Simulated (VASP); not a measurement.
Here is a VASP 6.6.1 calculation.

The input INCAR:

```
SYSTEM = PbSe
ALGO = Normal
EDIFF = 1E-6
ENCUT = 500
GGA = PE
GGA_COMPAT = .FALSE.
ISIF = 2
ISMEAR = 0
LASPH = .TRUE.
LCHARG = .FALSE.
LREAL = .FALSE.
LWAVE = .FALSE.
NBANDS = 17
NELM = 120
PREC = Accurate
SIGMA = 0.01
```

The input KPOINTS:

```
k-points
0
G
  6 6 6
  0 0 0
```

POSCAR

```
PbSe
1.0
    0.0000000000      3.0445879561      3.0445879561
    3.0445879561      0.0000000000      3.0445879561
    3.0445879561      3.0445879561      0.0000000000
Pb Se
1 1
Direct
    0.0000000000      0.0000000000      0.0000000000
    0.5000000000      0.5000000000      0.5000000000
```

Potentials or basis: VASP PAW PBE potentials, release 64 (Pb_d, Se).

The run is started by

```console
$ cat potpaw_PBE.64/Pb_d/POTCAR potpaw_PBE.64/Se/POTCAR > POTCAR
$ mpirun -np 1 vasp_std > vasp.out
```

(1) Predict the pressure.

(2) Predict the band gap on the k mesh.

Answers

(1) 3.3 GPa.

(2) 0.24 eV.

Caveat: the cell stands under pressure; spin-orbit coupling is left out, which moves the levels of the heavy elements.

The PBE single point behind this (2 atoms in its input) needed 23 s on one MPI rank of Intel Xeon 8259CL. The host was shared with other jobs.
